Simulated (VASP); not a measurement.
Wanted: the native input for a VASP 6.6.1 run.

```
Task                   : single point
Functional             : PBEsol
Potentials or basis    : VASP PAW PBE potentials, release 64 (V_sv, N)
Cutoff                 : 520 eV
k mesh                 : 24 × 24 × 10
Occupations            : gaussian, width 0.15 eV
Spin                   : no spin polarisation
Dipole correction      : no
Further INCAR settings : ALGO = Normal; EDIFF = 1e-06; NBANDS = 28
```

The structure of V2N3 lies in POSCAR:

```
V2N3
1.0
    2.9345299300      0.0000000000      0.0000000000
   -1.4672649650      2.5413774676      0.0000000000
    0.0000000000      0.0000000000      5.5600943713
V N
2 3
Direct
    0.6666666667      0.3333333333      0.3021155180
    0.3333333333      0.6666666667      0.6978844820
    0.0000000000      0.0000000000      0.5000000000
    0.0000000000      0.0000000000      0.1074399115
    0.0000000000      0.0000000000      0.8925600885
```

This cell differs from its parent crystal: ratio of the length along z to the lengths across it x 0.85, volume and fractional coordinates fixed.

The input as run:

INCAR

```
SYSTEM = V2N3
PREC = Accurate
ENCUT = 520
EDIFF = 1E-6
ISMEAR = 0
SIGMA = 0.15
LREAL = .False.
LASPH = .True.
NELM = 60
ALGO = Normal
ISIF = 2
LWAVE = .False.
LCHARG = .True.
GGA = PS
LELF = .True.
LVHAR = .True.
NBANDS = 28
```

KPOINTS

```
Automatic mesh
0
Gamma
  24 24 10
  0 0 0
```

Potentials or basis: VASP PAW PBE potentials, release 64 (V_sv, N).

Launch:

```bash
$ cat potpaw_PBE.64/V_sv/POTCAR potpaw_PBE.64/N/POTCAR > POTCAR
$ mpirun -np 1 vasp_std > vasp.out
```

It gave:

```
Pressure               : 23.4 GPa
Largest force          : 7.028 eV/Å
Band gap on the k mesh : zero (an odd number of electrons rules out a gap without spin polarisation)
```

Caveat: the standard files for N, O and F lose accuracy on very short bonds; the stress differs along the axes, from -18 to 106 GPa; the PAW data sets were made with another functional, which shifts forces and pressure a little; an odd number of electrons without spin polarisation forces a metal; a magnetic or distorted state may lie lower; the run has no spin polarisation.

Run time: 5.4 min on 1 thread of Intel Xeon 8481C, with other jobs on the host, peak memory 0.6 GiB.
